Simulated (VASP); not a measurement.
# SrO in VASP: notebook

Aim: see how the results for SrO move with the level of theory and the settings. Levels: PBE, r2SCAN. Tasks: single point.

All numbers are computed with VASP 6.6.1; they aren't measurements. Logs are shortened: lines on timing, memory, paths and dates and some standing lists are left out, and cuts for length are marked.

### 1 The cell of the first run

It takes space group P4/nmm (No. 129, tetragonal). The conventional cell has a = 4.553 Å, b = 4.553 Å, c = 3.841 Å, α = 90.00°, β = 90.00°, γ = 90.00°. Sr (site symmetry 4mm) has 4 O at 2.45 Å within 3.2 Å. O (site symmetry -4m2) has 4 Sr at 2.45 Å and 4 O at 3.22 Å within 3.3 Å.

### 2 Single point, PBE (19.91 Å³/atom)

File INCAR:

```
SYSTEM = SrO
  PREC = Accurate
  ENCUT = 520
  EDIFF = 1E-7
  ISMEAR = 0
  SIGMA = 0.05
  LREAL = .False.
  LASPH = .True.
  NELM = 80
  ALGO = Normal
  ISIF = 2
  LWAVE = .False.
  LCHARG = .False.
  GGA = PE
  NBANDS = 24
```

File KPOINTS:

```
Automatic mesh
0
Gamma
  8 8 10
  0 0 0
```

File POSCAR:

```
SrO
1.0
    4.5531931585      0.0000000000      0.0000000000
    0.0000000000      4.5531931585      0.0000000000
    0.0000000000      0.0000000000      3.8410214202
Sr O
2 2
Direct
    0.5000000000      0.0000000000      0.2353049484
    0.0000000000      0.5000000000      0.7646950516
    0.0000000000      0.0000000000      0.0000000000
    0.5000000000      0.5000000000      0.0000000000
```

Potentials or basis: VASP PAW PBE potentials, release 64 (Sr_sv, O).

Started as:

```sh
> cat potpaw_PBE.64/Sr_sv/POTCAR potpaw_PBE.64/O/POTCAR > POTCAR
> mpirun -np 1 vasp_std > vasp.out
```

OUTCAR:

```text
SYSTEM = SrO
   PREC = Accurate
   ENCUT = 520
   EDIFF = 1E-7
   ISMEAR = 0
   LREAL = .False.
   LASPH = .True.
   NELM = 80
   ISIF = 2
   GGA = PE

 ion  position               nearest neighbor table
   1  0.500  0.000  0.235-   3 2.45   4 2.45   4 2.45   3 2.45   2 3.69   2 3.69   2 3.69   2 3.69
                             2 3.81   2 3.81   2 3.81   2 3.81
   2  0.000  0.500  0.765-   3 2.45   4 2.45   3 2.45   4 2.45   1 3.69   1 3.69   1 3.69   1 3.69
                             1 3.81   1 3.81   1 3.81   1 3.81
   3  0.000  0.000  0.000-   1 2.45   2 2.45   2 2.45   1 2.45
   4  0.500  0.500  0.000-   1 2.45   2 2.45   1 2.45   2 2.45

  LATTYP: Found a simple tetragonal cell.
 ALAT       =     4.5531931585
 C/A-ratio  =     0.8435885073

  Lattice vectors:

 A1 = (   4.5531931585,   0.0000000000,   0.0000000000)
 A2 = (   0.0000000000,   4.5531931585,   0.0000000000)
 A3 = (   0.0000000000,   0.0000000000,   3.8410214202)

Analysis of symmetry for initial positions (statically):
=====================================================================
 Subroutine PRICEL returns:
 Original cell was already a primitive cell.

 Routine SETGRP: Setting up the symmetry group for a
 simple tetragonal supercell.

 Subroutine GETGRP returns: Found 16 space group operations
 (whereof  8 operations were pure point group operations)
 out of a pool of 16 trial point group operations.

The static configuration has the point symmetry D_2d.
 The point group associated with its full space group is D_4h.

Analysis of symmetry for dynamics (positions and initial velocities):
=====================================================================
 Subroutine PRICEL returns:
 Original cell was already a primitive cell.

 Routine SETGRP: Setting up the symmetry group for a
 simple tetragonal supercell.

 Subroutine GETGRP returns: Found 16 space group operations
 (whereof  8 operations were pure point group operations)
 out of a pool of 16 trial point group operations.

The dynamic configuration has the point symmetry D_2d.
 The point group associated with its full space group is D_4h.

 Subroutine INISYM returns: Found 16 space group operations
 (whereof  8 operations are pure point group operations),
 and found     1 'primitive' translations

----------------------------------------------------------------------------------------

                                     Primitive cell

  volume of cell :      79.6304

  direct lattice vectors                    reciprocal lattice vectors
     4.553193159  0.000000000  0.000000000     0.219626088  0.000000000  0.000000000
     0.000000000  4.553193159  0.000000000     0.000000000  0.219626088  0.000000000
     0.000000000  0.000000000  3.841021420     0.000000000  0.000000000  0.260347416

  length of vectors
     4.553193159  4.553193159  3.841021420     0.219626088  0.219626088  0.260347416

  position of ions in fractional coordinates (direct lattice)
     0.500000000  0.000000000  0.235304948
     0.000000000  0.500000000  0.764695052
     0.000000000  0.000000000  0.000000000
     0.500000000  0.500000000  0.000000000

  ion indices of the primitive-cell ions
   primitive index   ion index
                 1           1
                 2           2
                 3           3
                 4           4

----------------------------------------------------------------------------------------

 KPOINTS: Automatic mesh

Automatic generation of k-mesh.
 Grid dimensions read from file:
 generate k-points for:    8    8   10

 Generating k-lattice:

  Cartesian coordinates                     Fractional coordinates (reciprocal lattice)
     0.027453261  0.000000000  0.000000000     0.125000000  0.000000000  0.000000000
     0.000000000  0.027453261  0.000000000     0.000000000  0.125000000  0.000000000
     0.000000000  0.000000000  0.026034742     0.000000000  0.000000000  0.100000000

  Length of vectors
     0.027453261  0.027453261  0.026034742

  Shift w.r.t. Gamma in fractional coordinates (k-lattice)
     0.000000000  0.000000000  0.000000000

 Subroutine IBZKPT returns following result:
 ===========================================

 Found     90 irreducible k-points:

 Following reciprocal coordinates:
            Coordinates               Weight
  0.000000  0.000000  0.000000      1.000000
  0.125000  0.000000  0.000000      4.000000
  0.250000  0.000000  0.000000      4.000000
  0.375000  0.000000  0.000000      4.000000
  0.500000  0.000000  0.000000      2.000000
  0.125000  0.125000  0.000000      4.000000
[... 16 lines left out ...]
  0.375000  0.125000  0.100000     16.000000
  0.500000  0.125000  0.100000      8.000000
 [... further k-points ...]
   k-points           NKPTS =     90   k-points in BZ     NKDIM =     90   number of bands    NBANDS=     24
   number of dos      NEDOS =    301   number of ions     NIONS =      4
   total plane-waves  NPLWV =  38880
   dimension x,y,z NGX =    36 NGY =   36 NGZ =   30
   dimension x,y,z NGXF=    72 NGYF=   72 NGZF=   60
   ions per type =               2   2
   NGX,Y,Z   is equivalent  to a cutoff of  13.14, 13.14, 12.98 a.u.
   NGXF,Y,Z  is equivalent  to a cutoff of  26.29, 26.29, 25.97 a.u.
 SYSTEM =  SrO
   PREC   = accura    normal or accurate (medium, high low for compatibility)
   ISTART =      0    job   : 0-new  1-cont  2-samecut
   ICHARG =      2    charge: 1-file 2-atom 10-const
   ISPIN  =      1    spin polarized calculation?
   LNONCOLLINEAR =      F non collinear calculations
   LSORBIT =      F    spin-orbit coupling
   LASPH  =      T    aspherical Exc in radial PAW
   ENCUT  =  520.0 eV  38.22 Ry    6.18 a.u.   8.47  8.47  7.14*2*pi/ulx,y,z
   NELM   =     80;   NELMIN=  2; NELMDL= -5     # of ELM steps
   EDIFF  = 0.1E-06   stopping-criterion for ELM
   LREAL  =      F    real-space projection
   EDIFFG = 0.1E-05   stopping-criterion for IOM
   NSW    =      0    number of steps for IOM
   IBRION =     -1    ionic relax: 0-MD 1-quasi-New 2-CG
   NFREE  =      0    steps in history (QN), initial steepest desc. (CG)
   ISIF   =      2    stress and relaxation
   ISYM   =      2    0-nonsym 1-usesym 2-fastsym
   POTIM  = 0.5000    time-step for ionic-motion
   TEBEG  =    0.0;   TEEND  =   0.0 temperature during run
   PSTRESS=    0.0 pullay stress
   NELECT =      32.0000    total number of electrons
   NUPDOWN=      -1.0000    fix difference up-down
   EMIN   =  10.00;   EMAX   =-10.00  energy-range for DOS
   EFERMI =   0.00;   METHOD = LEGACY
   ISMEAR =     0;   SIGMA  =   0.05  broadening in eV -4-tet -1-fermi 0-gaus
   EFERMI_NEDOS =   21; number of points for ismear=-14 and -15
   IALGO  =     38    algorithm
   IMIX   =      4    mixing-type and parameters
     AMIX     =   0.40;   BMIX     =  1.00
     AMIX_MAG =   1.60;   BMIX_MAG =  1.00
  volume/ion in A,a.u.               =      19.91       134.34
  Fermi-wavevector in a.u.,A,eV,Ry     =   1.208088  2.282955 19.857381  1.459476
  Thomas-Fermi vector in A             =   2.343706
   LORBIT       =      0    0 simple, 1 ext, 2 COOP (PROOUT), +10 PAW based schemes
   GGA     = PE    functional components
   LHFCALC =     F    Hartree Fock is set to
   AEXX    =    0.0000 exact exchange contribution
   IVDW    =     0    specifies the selected vdW correction
   LEPSILON=     F    determine dielectric tensor
   LRPA    =     F    only Hartree local field effects (RPA)
 non-spin polarized calculation
 Gauss-broadening in eV      SIGMA  =   0.05
  energy-cutoff  :      520.00
  volume of cell :       79.63
 maximum number of plane-waves:      2168
 NGX is ok and might be reduce to    36

 number of electron      32.0000011 magnetization

 Free energy of the ion-electron system (eV)
  ---------------------------------------------------
  ext. energy  EPLUGINS =         0.00000000
  ---------------------------------------------------
  free energy    TOTEN  =       -22.96851952 eV

  energy without entropy =      -22.96851952  energy(sigma->0) =      -22.96851952

 E-fermi :   1.4921     XC(G=0):  -9.1961

 val. band max:        1.2718186330   @ k =   0.2500   0.2500   0.0000
 cond. band min:       3.1643206674   @ k =   0.0000   0.0000   0.0000
 fundamental gap:      1.8925020343
 Fermi energy:         1.4921378044

 k-point     1 :       0.0000    0.0000    0.0000
  band No.  band energies     occupation
      1     -31.7243      2.00000
      2     -31.5970      2.00000
      3     -14.8267      2.00000
      4     -13.9825      2.00000
      5     -13.9825      2.00000
      6     -13.8630      2.00000
[... 16 lines left out ...]
     23       8.4076      0.00000
     24      11.1103      0.00000

 k-point     2 :       0.1250    0.0000    0.0000
  band No.  band energies     occupation
      1     -31.7187      2.00000
      2     -31.6011      2.00000
      3     -14.8783      2.00000
      4     -14.4131      2.00000
      5     -13.9630      2.00000
      6     -13.6562      2.00000
[... 16 lines left out ...]
     23       8.3991      0.00000
     24      10.7207      0.00000

 k-point     3 :       0.2500    0.0000    0.0000
  band No.  band energies     occupation
      1     -31.7032      2.00000
      2     -31.6131      2.00000
      3     -15.0036      2.00000
      4     -14.7978      2.00000
      5     -13.9075      2.00000
      6     -13.7409      2.00000
[... 16 lines left out ...]
     23       9.0678      0.00000
     24      10.2590      0.00000
[... 514 lines left out ...]
 k-point    23 :       0.3750    0.1250    0.1000
  band No.  band energies     occupation
      1     -31.6751      2.00000
      2     -31.6320      2.00000
      3     -15.2103      2.00000
      4     -15.1409      2.00000
      5     -13.8567      2.00000
      6     -13.7739      2.00000
[... 16 lines left out ...]
     23       9.6822      0.00000
     24      10.1157      0.00000

 k-point    24 :       0.5000    0.1250    0.1000
  band No.  band energies     occupation
      1     -31.6528      2.00000
      2     -31.6528      2.00000
      3     -15.2395      2.00000
      4     -15.2395      2.00000
      5     -13.8160      2.00000
      6     -13.8160      2.00000
[... 16 lines left out ...]
     23      10.0292      0.00000
     24      10.0292      0.00000

 [... further k-points ...]

------------------------ aborting loop because EDIFF is reached ----------------------------------------

  FORCE on cell =-STRESS in cart. coord.  units (eV):
  Direction    XX          YY          ZZ          XY          YZ          ZX
  --------------------------------------------------------------------------------------
  -------------------------------------------------------------------------------------
  Total       -0.3354502     -0.3354502     -0.5037043      0.0000000      0.0000000      0.0000000
  in kB       -6.7493169     -6.7493169    -10.1346172      0.0000000      0.0000000      0.0000000
  external PRESSURE =      -7.8777503 kB  Pullay stress =       0.0000000 kB

 VOLUME and BASIS-vectors are now :
 -----------------------------------------------------------------------------
  energy-cutoff  :      520.00
  volume of cell :       79.63
      direct lattice vectors                 reciprocal lattice vectors
     4.553193159  0.000000000  0.000000000     0.219626088  0.000000000  0.000000000
     0.000000000  4.553193159  0.000000000     0.000000000  0.219626088  0.000000000
     0.000000000  0.000000000  3.841021420     0.000000000  0.000000000  0.260347416

 POSITION                                       TOTAL-FORCE (eV/Angst)
 -----------------------------------------------------------------------------------
      2.27660      0.00000      0.90381         0.000000      0.000000      0.070574
      0.00000      2.27660      2.93721         0.000000     -0.000000     -0.070574
      0.00000      0.00000      0.00000         0.000000     -0.000000      0.000000
      2.27660      2.27660      0.00000         0.000000      0.000000      0.000000
 -----------------------------------------------------------------------------------
    total drift:                                0.000000      0.000000     -0.000000

  FREE ENERGIE OF THE ION-ELECTRON SYSTEM (eV)
  ---------------------------------------------------
  free  energy   TOTEN  =       -22.9685195235 eV

  energy  without entropy=      -22.9685195235  energy(sigma->0) =      -22.96851952
```

Run time: 3.9 min. Hardware: 1 thread of Oxide Virtual Turin-like, shared host; peak memory 0.25 GiB.

Results:

| Quantity | Value |
| --- | --- |
| Free energy | -22.9685 eV |
| Pressure | -0.8 GPa |
| Largest force | 0.071 eV/Å |
| Band gap on the k mesh | 1.89 eV (least direct gap 1.98 eV) |

Forces on the atoms (eV/Å):
```
Sr   0.000  0.000  0.071
Sr   0.000  0.000 -0.071
O    0.000  0.000  0.000
O    0.000  0.000  0.000
```

Levels at points of the mesh, in eV from the valence-band top:
```csv
k point,band 12,band 13,band 14,band 15,band 16,band 17,band 18,band 19,band 20,band 21
"(0.00, 0.00, 0.00)",-0.93,-0.93,-0.60,-0.09,-0.09,1.89,4.61,4.91,6.22,6.70
"(0.50, 0.00, 0.00)",-1.31,-0.71,-0.71,-0.60,-0.60,3.29,3.29,5.84,5.84,6.24
"(0.50, 0.50, 0.00)",-2.10,-0.73,-0.73,-0.26,-0.26,3.76,3.76,4.63,4.63,7.92
"(0.00, 0.00, 0.50)",-1.46,-1.20,-1.20,-0.33,-0.33,5.83,5.83,5.89,6.55,6.78
"(0.50, 0.00, 0.50)",-1.41,-1.03,-1.03,-0.99,-0.99,5.12,5.12,5.83,5.83,7.62
"(0.50, 0.50, 0.50)",-1.51,-1.01,-1.01,-0.63,-0.63,5.00,5.00,5.04,5.04,6.94
```

(Continued in part 2 of 2.)
